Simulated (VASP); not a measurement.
# BAs in VASP: single point with r2SCAN+rVV10

Aim: the single point of BAs with r2SCAN+rVV10.

Everything below comes from runs of VASP 6.6.1. Logs are shortened: lines on timing, memory, paths and dates and some standing lists are left out, and cuts for length are marked.

### 1 The cell of the first run

The cell holds a slab with vacuum, 2 atoms: a = 3.307 Å, b = 3.307 Å, c = 22.780 Å, α = 90.00°, β = 90.00°, γ = 120.00°.

### 2 Single point, r2SCAN+rVV10

Input file POSCAR:

```
BAs
1.0
    3.3073097262      0.0000000000      0.0000000000
   -1.6536548631      2.8642142411      0.0000000000
    0.0000000000      0.0000000000     22.7800000000
B As
1 1
Direct
    0.3333333333      0.6666666667      0.3321596098
    0.6666666667      0.3333333333      0.3333768004
```

Input file INCAR.step1:

```
SYSTEM = BAs
PREC = Accurate
ENCUT = 460
ISMEAR = 0
SIGMA = 0.04
LREAL = .FALSE.
LASPH = .TRUE.
NELM = 120
LDIPOL = .TRUE.
IDIPOL = 3
DIPOL = 0.5 0.5 0.333
NBANDS = 11
GGA = PE
ALGO = Normal
EDIFF = 1E-5
LWAVE = .TRUE.
LCHARG = .FALSE.
GGA_COMPAT = .FALSE.
NELMDL = -8
```

Input file INCAR.step2:

```
SYSTEM = BAs
PREC = Accurate
ENCUT = 460
EDIFF = 1E-6
ISMEAR = 0
SIGMA = 0.04
LREAL = .FALSE.
LASPH = .TRUE.
NELM = 120
ALGO = Normal
ISIF = 2
LWAVE = .FALSE.
LCHARG = .FALSE.
LDIPOL = .TRUE.
IDIPOL = 3
DIPOL = 0.5 0.5 0.333
METAGGA = R2SCAN
LMIXTAU = .TRUE.
LUSE_VDW = .TRUE.
IVDW_NL = 2
BPARAM = 11.95
CPARAM = 0.0093
NBANDS = 11
ISTART = 1
GGA_COMPAT = .FALSE.
```

Input file KPOINTS:

```
Automatic mesh
0
G
  12 12 1
  0 0 0
```

Potentials or basis: VASP PAW PBE potentials, release 64 (B, As).

On the command line:

```sh
> cat potpaw_PBE.64/B/POTCAR potpaw_PBE.64/As/POTCAR > POTCAR
> cp INCAR.step1 INCAR
> mpirun -np 1 vasp_std > vasp.out
> cp INCAR.step2 INCAR
> mpirun -np 1 vasp_std > vasp.out
```

OUTCAR:

```text
SYSTEM = BAs
   PREC = Accurate
   ENCUT = 460
   EDIFF = 1E-6
   ISMEAR = 0
   LREAL = .FALSE.
   LASPH = .TRUE.
   NELM = 120
   ISIF = 2
   METAGGA = R2SCAN
   IVDW_NL = 2
   BPARAM = 11.95
   ISTART = 1

 ion  position               nearest neighbor table
   1  0.333  0.667  0.332-   2 1.91   2 1.91   2 1.91
   2  0.667  0.333  0.333-   1 1.91   1 1.91   1 1.91

  LATTYP: Found a hexagonal cell.
 ALAT       =     3.3073097262
 C/A-ratio  =     6.8877734128

  Lattice vectors:

 A1 = (   3.3073097262,   0.0000000000,   0.0000000000)
 A2 = (  -1.6536548631,   2.8642142411,   0.0000000000)
 A3 = (   0.0000000000,   0.0000000000,  22.7800000000)

Analysis of symmetry for initial positions (statically):
=====================================================================
 Subroutine PRICEL returns:
 Original cell was already a primitive cell.

 Routine SETGRP: Setting up the symmetry group for a
 hexagonal supercell.

 Subroutine GETGRP returns: Found  6 space group operations
 (whereof  6 operations were pure point group operations)
 out of a pool of 24 trial point group operations.

The static configuration has the point symmetry C_3v.

Analysis of symmetry for dynamics (positions and initial velocities):
=====================================================================
 Subroutine PRICEL returns:
 Original cell was already a primitive cell.

 Routine SETGRP: Setting up the symmetry group for a
 hexagonal supercell.

 Subroutine GETGRP returns: Found  6 space group operations
 (whereof  6 operations were pure point group operations)
 out of a pool of 24 trial point group operations.

The dynamic configuration has the point symmetry C_3v.

 Subroutine INISYM returns: Found  6 space group operations
 (whereof  6 operations are pure point group operations),
 and found     1 'primitive' translations

----------------------------------------------------------------------------------------

                                     Primitive cell

  volume of cell :     215.7914

  direct lattice vectors                    reciprocal lattice vectors
     3.307309726  0.000000000  0.000000000     0.302360554  0.174567947  0.000000000
    -1.653654863  2.864214241  0.000000000     0.000000000  0.349135894  0.000000000
     0.000000000  0.000000000 22.780000000     0.000000000  0.000000000  0.043898156

  length of vectors
     3.307309726  3.307309726 22.780000000     0.349135894  0.349135894  0.043898156

  position of ions in fractional coordinates (direct lattice)
     0.333333333  0.666666667  0.332159610
     0.666666667  0.333333333  0.333376800

  ion indices of the primitive-cell ions
   primitive index   ion index
                 1           1
                 2           2

----------------------------------------------------------------------------------------

 KPOINTS: Automatic mesh

Automatic generation of k-mesh.
 Grid dimensions read from file:
 generate k-points for:   12   12    1

 Generating k-lattice:

  Cartesian coordinates                     Fractional coordinates (reciprocal lattice)
     0.025196713  0.014547329  0.000000000     0.083333333 -0.000000000  0.000000000
     0.000000000  0.029094658  0.000000000     0.000000000  0.083333333  0.000000000
     0.000000000  0.000000000  0.043898156     0.000000000  0.000000000  1.000000000

  Length of vectors
     0.029094658  0.029094658  0.043898156

  Shift w.r.t. Gamma in fractional coordinates (k-lattice)
     0.000000000  0.000000000  0.000000000

 Subroutine IBZKPT returns following result:
 ===========================================

 Found     19 irreducible k-points:

 Following reciprocal coordinates:
            Coordinates               Weight
  0.000000  0.000000  0.000000      1.000000
  0.083333  0.000000  0.000000      6.000000
  0.166667  0.000000  0.000000      6.000000
  0.250000  0.000000  0.000000      6.000000
  0.333333  0.000000  0.000000      6.000000
  0.416667 -0.000000  0.000000      6.000000
[... 11 lines left out ...]
  0.333333  0.250000  0.000000     12.000000
  0.333333  0.333333  0.000000      2.000000
   k-points           NKPTS =     19   k-points in BZ     NKDIM =     19   number of bands    NBANDS=     11
   number of dos      NEDOS =    301   number of ions     NIONS =      2
   total plane-waves  NPLWV =  92160
   dimension x,y,z NGX =    24 NGY =   24 NGZ =  160
   dimension x,y,z NGXF=    48 NGYF=   48 NGZF=  320
   ions per type =               1   1
   NGX,Y,Z   is equivalent  to a cutoff of  12.06, 12.06, 11.68 a.u.
   NGXF,Y,Z  is equivalent  to a cutoff of  24.13, 24.13, 23.35 a.u.
 SYSTEM =  BAs
   PREC   = accura    normal or accurate (medium, high low for compatibility)
   ISTART =      1    job   : 0-new  1-cont  2-samecut
   ICHARG =      0    charge: 1-file 2-atom 10-const
   ISPIN  =      1    spin polarized calculation?
   LNONCOLLINEAR =      F non collinear calculations
   LSORBIT =      F    spin-orbit coupling
   LASPH  =      T    aspherical Exc in radial PAW
   ENCUT  =  460.0 eV  33.81 Ry    5.81 a.u.   5.78  5.78 39.84*2*pi/ulx,y,z
   NELM   =    120;   NELMIN=  2; NELMDL=  0     # of ELM steps
   EDIFF  = 0.1E-05   stopping-criterion for ELM
   LREAL  =      F    real-space projection
   EDIFFG = 0.1E-04   stopping-criterion for IOM
   NSW    =      0    number of steps for IOM
   IBRION =     -1    ionic relax: 0-MD 1-quasi-New 2-CG
   NFREE  =      0    steps in history (QN), initial steepest desc. (CG)
   ISIF   =      2    stress and relaxation
   ISYM   =      2    0-nonsym 1-usesym 2-fastsym
   POTIM  = 0.5000    time-step for ionic-motion
   TEBEG  =    0.0;   TEEND  =   0.0 temperature during run
   PSTRESS=    0.0 pullay stress
   NELECT =       8.0000    total number of electrons
   NUPDOWN=      -1.0000    fix difference up-down
   EMIN   =  10.00;   EMAX   =-10.00  energy-range for DOS
   EFERMI =   0.00;   METHOD = LEGACY
   ISMEAR =     0;   SIGMA  =   0.04  broadening in eV -4-tet -1-fermi 0-gaus
   EFERMI_NEDOS =   21; number of points for ismear=-14 and -15
   IALGO  =     38    algorithm
   IMIX   =      4    mixing-type and parameters
     AMIX     =   0.40;   BMIX     =  1.00
     AMIX_MAG =   1.60;   BMIX_MAG =  1.00
  volume/ion in A,a.u.               =     107.90       728.12
  Fermi-wavevector in a.u.,A,eV,Ry     =   0.545875  1.031555  4.054262  0.297980
  Thomas-Fermi vector in A             =   1.575435
   LORBIT       =      0    0 simple, 1 ext, 2 COOP (PROOUT), +10 PAW based schemes
   METAGGA = R2SCAN    functional components
   LHFCALC =     F    Hartree Fock is set to
   AEXX    =    0.0000 exact exchange contribution
   IVDW_NL    =     2    kernel type
   BPARAM     =11.9500
   IVDW    =     0    specifies the selected vdW correction
   LEPSILON=     F    determine dielectric tensor
   LRPA    =     F    only Hartree local field effects (RPA)
 non-spin polarized calculation
 Gauss-broadening in eV      SIGMA  =   0.04
  energy-cutoff  :      460.00
  volume of cell :      215.79
 maximum number of plane-waves:      4872
 NGX is ok and might be reduce to    24
   NGX = 11   NGY = 11   NGZ = 79

 number of electron       8.0000001 magnetization

 dipolmoment           0.000000      0.000000     -0.000919 electrons x Angstroem

 Free energy of the ion-electron system (eV)
  ---------------------------------------------------
  ext. energy  EPLUGINS =         0.00000000
  ---------------------------------------------------
  free energy    TOTEN  =       -21.07991339 eV

  energy without entropy =      -21.07991339  energy(sigma->0) =      -21.07991339

 E-fermi :  -3.4781     XC(G=0):  -1.8869

 val. band max:       -3.6692529509   @ k =   0.3333   0.3333   0.0000
 cond. band min:      -2.7355855391   @ k =   0.3333   0.3333   0.0000
 fundamental gap:      0.9336674118
 Fermi energy:        -3.4780864825

 k-point     1 :       0.0000    0.0000    0.0000
  band No.  band energies     occupation
      1     -18.5187      2.00000
      2      -8.0763      2.00000
      3      -5.1732      2.00000
      4      -5.1731      2.00000
      5       0.2679      0.00000
      6       1.3306      0.00000
      7       1.4380      0.00000
      8       1.5388      0.00000
      9       1.6991      0.00000
     10       1.6991      0.00000
     11       2.2894      0.00000

 k-point     2 :       0.0833    0.0000    0.0000
  band No.  band energies     occupation
      1     -18.4106      2.00000
      2      -7.9540      2.00000
      3      -5.8381      2.00000
      4      -5.4150      2.00000
      5       0.3930      0.00000
      6       1.2340      0.00000
      7       1.4561      0.00000
      8       1.6261      0.00000
      9       2.1749      0.00000
     10       2.3441      0.00000
     11       2.4145      0.00000

 k-point     3 :       0.1667    0.0000    0.0000
  band No.  band energies     occupation
      1     -18.0891      2.00000
      2      -7.5906      2.00000
      3      -7.3249      2.00000
      4      -5.9719      2.00000
      5       0.6520      0.00000
      6       0.8675      0.00000
      7       1.8282      0.00000
      8       2.0064      0.00000
      9       2.7698      0.00000
     10       2.9887      0.00000
     11       3.4182      0.00000

 k-point     4 :       0.2500    0.0000    0.0000
  band No.  band energies     occupation
      1     -17.5666      2.00000
      2      -9.0267      2.00000
      3      -6.9981      2.00000
      4      -6.5800      2.00000
      5       0.2048      0.00000
      6       1.4054      0.00000
      7       1.7515      0.00000
      8       2.4975      0.00000
      9       2.6432      0.00000
     10       3.4398      0.00000
     11       3.6341      0.00000

 k-point     5 :       0.3333    0.0000    0.0000
  band No.  band energies     occupation
      1     -16.8772      2.00000
      2     -10.6521      2.00000
      3      -7.0822      2.00000
      4      -6.2091      2.00000
      5      -0.2148      0.00000
      6       0.1086      0.00000
      7       2.2978      0.00000
      8       3.3523      0.00000
      9       3.5323      0.00000
     10       4.3052      0.00000
     11       4.5128      0.00000
[... 141 lines left out ...]
 k-point    16 :       0.4167    0.1667    0.0000
  band No.  band energies     occupation
      1     -15.4935      2.00000
      2     -12.3924      2.00000
      3      -8.9400      2.00000
      4      -4.4522      2.00000
      5      -2.1521      0.00000
      6       1.5421      0.00000
      7       4.2485      0.00000
      8       4.7235      0.00000
      9       5.3863      0.00000
     10       6.2850      0.00000
     11       6.4279      0.00000

 k-point    17 :       0.2500    0.2500    0.0000
  band No.  band energies     occupation
      1     -15.9158      2.00000
      2     -11.4991      2.00000
      3      -9.2941      2.00000
      4      -5.0342      2.00000
      5      -1.2739      0.00000
      6       2.8685      0.00000
      7       3.7071      0.00000
      8       3.8696      0.00000
      9       4.7452      0.00000
     10       4.9544      0.00000
     11       5.0159      0.00000

 k-point    18 :       0.3333    0.2500    0.0000
  band No.  band energies     occupation
      1     -15.3554      2.00000
      2     -12.1363      2.00000
      3      -9.7891      2.00000
      4      -4.2036      2.00000
      5      -2.2304      0.00000
      6       3.1605      0.00000
      7       3.4874      0.00000
      8       4.7833      0.00000
      9       5.7642      0.00000
     10       6.1526      0.00000
     11       6.2165      0.00000

 k-point    19 :       0.3333    0.3333    0.0000
  band No.  band energies     occupation
      1     -15.1259      2.00000
      2     -12.2110      2.00000
      3     -10.2133      2.00000
      4      -3.6693      2.00000
      5      -2.7356      0.00000
      6       3.1455      0.00000
      7       3.8552      0.00000
      8       5.5793      0.00000
      9       6.3539      0.00000
     10       6.8530      0.00000
     11       7.3632      0.00000

------------------------ aborting loop because EDIFF is reached ----------------------------------------

 vacuum level on the upper side and lower side of the slab       (xc-potential included)        -0.009        -0.025

  FORCE on cell =-STRESS in cart. coord.  units (eV):
  Direction    XX          YY          ZZ          XY          YZ          ZX
  --------------------------------------------------------------------------------------
  -------------------------------------------------------------------------------------
  Total        2.0076804      2.0076804     -0.0103315     -0.0000000     -0.0000000      0.0000000
  in kB       14.9063414     14.9063414     -0.0767078     -0.0000000     -0.0000000      0.0000000
  external PRESSURE =       9.9119917 kB  Pullay stress =       0.0000000 kB

 VOLUME and BASIS-vectors are now :
 -----------------------------------------------------------------------------
  energy-cutoff  :      460.00
  volume of cell :      215.79
      direct lattice vectors                 reciprocal lattice vectors
     3.307309726  0.000000000  0.000000000     0.302360554  0.174567947  0.000000000
    -1.653654863  2.864214241  0.000000000     0.000000000  0.349135894  0.000000000
     0.000000000  0.000000000 22.780000000     0.000000000  0.000000000  0.043898156

 POSITION                                       TOTAL-FORCE (eV/Angst)
 -----------------------------------------------------------------------------------
     -0.00000      1.90948      7.56660        -0.000000     -0.000000      0.028885
      1.65365      0.95474      7.59432         0.000000      0.000000     -0.028885
 -----------------------------------------------------------------------------------
    total drift:                                0.000001     -0.000001     -0.000105

  FREE ENERGIE OF THE ION-ELECTRON SYSTEM (eV)
  ---------------------------------------------------
  free  energy   TOTEN  =       -21.0799133857 eV

  energy  without entropy=      -21.0799133857  energy(sigma->0) =      -21.07991339

 vacuum level on the upper side and lower side of the slab         1.340         1.358
```

Run time: 9.4 min. Hardware: 1 thread of Intel Xeon 8259CL, shared host; peak memory 0.66 GiB.

Results:

```yaml
Free_energy: -21.0799 eV
Largest_force: 0.029 eV/Å
Band_gap_on_the_k_mesh: 0.93 eV
```

Forces on the atoms (eV/Å):
```
B    0.000  0.000  0.029
As   0.000  0.000 -0.029
```

Caveat: the PAW data sets were made with another functional, which shifts forces and pressure a little.
